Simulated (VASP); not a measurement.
Runs of VASP 6.6.1 on Ga3Sb. The structure is that of space group I4/mmm (No. 139), or close to it. The cells are those of the table. 

```tsv
cell	further INCAR settings	gap on the mesh (eV)	pressure (GPa)
a = 4.914 Å, angles 122.7, 122.7, 85.3°, 4 atoms	ALGO = Fast; EDIFF = 1e-06; NBANDS = 30	none	2.0
a = 5.047 Å, angles 122.7, 122.7, 85.3°, 4 atoms	ALGO = Fast; EDIFF = 1e-07; NBANDS = 30	none	-2.0
a = 5.469 Å, angles 135.2, 135.2, 65.3°, 4 atoms	ALGO = Fast; EDIFF = 1e-06; NBANDS = 30	none	2.2
a = 5.284 Å, angles 129.0, 129.0, 75.1°, 4 atoms	ALGO = Fast; EDIFF = 1e-06; NBANDS = 30	none	(a)
```

Alike in all rows: task single point; level PBE+D3(BJ); potentials or basis VASP PAW PBE potentials, release 64 (Ga_d, Sb); no spin polarisation; k mesh 14 × 14 × 14; cutoff (eV) 520; smearing gaussian 0.15 eV.

Question: Estimate the missing entries.

Answer: (a) -1.9.

Caveats: spin-orbit coupling is left out, which moves the levels of the heavy elements.

A k mesh can miss the band edges, and the runs leave out spin-orbit coupling on Ga, Sb.

A gap of «none» marks levels without a gap at the run's occupations.

Timing: 4 timed runs behind this (PBE+D3(BJ) single point; inputs of 4 atoms) needed 4.9 to 7.2 min of wall time each, on one MPI rank of AMD EPYC 9R45 (Zen 5) or Intel Xeon 6975P-C (Granite Rapids). Launch command: `mpirun -np 1 vasp_std > vasp.out`. The hosts were shared, so the times are rough.
